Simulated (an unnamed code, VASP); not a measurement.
## Two plane-wave programs on Te

```
Te
1.0
     0.00000    2.38667    2.38667
     2.38667    0.00000    2.38667
     2.38667    2.38667    0.00000
Te
1
Direct
  0.00000 0.00000 0.00000
```

Alike in both runs: task single point; functional PBE; k mesh 18 × 18 × 18; occupations fermi-dirac, width 0.1 eV; no spin polarisation.

|  | VASP | unnamed code |
| --- | --- | --- |
| version | VASP 6.6.1 | unnamed code |
| potentials or method | VASP PAW PBE potentials, release 64 (Te) | plane waves (420 eV) with PAW, scalar-relativistic |
| plane-wave cutoff (eV) | 520 | 420 |
| valence electrons in the cell | 6 | 16 |

VASP gave:

```
pressure (GPa) : 2.3
```

**Question.** Estimate the unnamed code's values.

**Answer.** Pressure (GPa): 2.4.

VASP's potentials hold 6 valence electrons a cell and the unnamed code's 16, so a difference there can come from the potentials and not from the codes.

Spin-orbit coupling is off throughout.
